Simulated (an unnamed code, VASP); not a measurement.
**Zn: VASP beside the unnamed code**

INCAR

```
PREC = Accurate
ENCUT = 520
EDIFF = 1E-7
ISMEAR = 0
SIGMA = 0.15
LREAL = False
LASPH = True
NELM = 100
ALGO = Fast
ISIF = 2
LWAVE = False
LCHARG = False
GGA = PE
NBANDS = 19
```

Contents of KPOINTS:

```
Automatic mesh
0
Gamma
  24 24 10
```

Contents of POSCAR:

```
Zn
1.0
    2.5448821408      0.0000000000      0.0000000000
   -1.2724410704      2.2039325836      0.0000000000
    0.0000000000      0.0000000000      4.9467000000
Zn
2
Direct
    0.3333333333      0.6666666667      0.2500000000
    0.6666666667      0.3333333333      0.7500000000
```

Input for the unnamed code:

```yaml
crystal:
  lattice:
    - [2.5448821408, 0.0, 0.0]
    - [-1.2724410704, 2.2039325836, 0.0]
    - [0.0, 0.0, 4.9467]
  atoms:
    - { symbol: Zn, position: [0.3333333333, 0.6666666667, 0.25] }
    - { symbol: Zn, position: [0.6666666667, 0.3333333333, 0.75] }
basis:
  ecutwfc: 420
kpoints:
  mp_grid: { grid: [24, 24, 10] }
hamiltonian:
  xc: pbe
scf:
  occupations: { method: gaussian, width: 0.15 }
output:
  forces: true
  stress: true
  eigenvalues: true
```

Change from the starting cell: strain -0.0450 x Voigt [1, 1, 0, 0, 0, 0], atoms carried along.

Alike in both runs: task single point; functional PBE; k mesh 24 × 24 × 10; occupations gaussian, width 0.15 eV; no spin polarisation.

|  | VASP | unnamed code |
| --- | --- | --- |
| version | VASP 6.6.1 | unnamed code |
| potentials or method | VASP PAW PBE potentials, release 64 (Zn) | scalar-relativistic, plane waves, PAW |
| plane-wave cutoff (eV) | 520 | 420 |
| valence electrons in the cell | 24 | 24 |

|  | VASP | unnamed code | unnamed code less VASP |
| --- | --- | --- | --- |
| gap on the k mesh at the Fermi level (eV) | none | none | - |
| pressure (GPa) | 10.3 | 9.8 | -0.48 |
| traceless stress, the component that is largest in VASP (GPa) | -4.53 | -4.28 | +0.243 |

A gap of «none» marks a metal or a gap that the smearing closes.

Time and hardware:

|  | VASP | unnamed code |
| --- | --- | --- |
| wall time | not given | 11 s |
| run on | 1 core | 1 thread |
| processor | Intel Xeon 8259CL | Arm Neoverse V1 |
| launch command | `mpirun -np 1 vasp_std > vasp.out` | `dft run input.yaml --threads 1 --pin off --max-ram 2560MiB --backend cpu --events-out ev --progress --plain --runs-dir out` |

Each time is that of a single run on a host shared with other jobs, which can slow it. A run may also have computed things that aren't shown. The unnamed code was a development build. These times show the scale of the cost.
